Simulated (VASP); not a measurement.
Input of a VASP 6.6.1 run:

Contents of INCAR:

```
  PREC = Accurate
  ENCUT = 600
  EDIFF = 1E-7
  ISMEAR = 0
  SIGMA = 0.15
  LREAL = False
  LASPH = True
  NELM = 120
  ALGO = Normal
  ISIF = 3
  LWAVE = False
  LCHARG = False
  GGA = PE
  IBRION = 2
  NSW = 36
  EDIFFG = -0.08
  GGA_COMPAT = False
  NELMIN = 4
```

File KPOINTS:

```
regular mesh
0
Gamma
  3 3 3
```

File POSCAR:

```
ScAl2N3
1.0
    2.6818477400      1.5483655200      3.3100635200
   -2.6818477400      1.5483655200      3.3100635200
    0.0000000000     -3.0967310300      3.3100635200
Sc Al N
1 2 3
Direct
    0.0000000000      0.0000000000      0.0000000000
    0.7341684400      0.7341684400      0.7341684400
    0.2658315600      0.2658315600      0.2658315600
    0.0000000000      0.0000000000      0.5000000000
    0.5000000000      0.0000000000      0.0000000000
    0.0000000000      0.5000000000      0.0000000000
```

Potentials or basis: VASP PAW PBE potentials, release 64 (Sc_sv, Al, N).

Run with:

```console
$ cat potpaw_PBE.64/Sc_sv/POTCAR potpaw_PBE.64/Al/POTCAR potpaw_PBE.64/N/POTCAR > POTCAR
$ mpirun -np 1 vasp_std > vasp.out
```

(1) Predict the space group after relaxing (to 0.1 Å).

(2) What does it give for the relaxed cell?

Answers

(1) R-3m (No. 166).

(2) a = 4.548 Å, b = 4.548 Å, c = 4.548 Å, α = 76.23°, β = 76.23°, γ = 76.23°.

The PBE cell relaxation behind this (6 atoms in its input) took 80 s on one MPI rank of Intel Xeon 8481C. The host was shared with other jobs, which can slow a run.
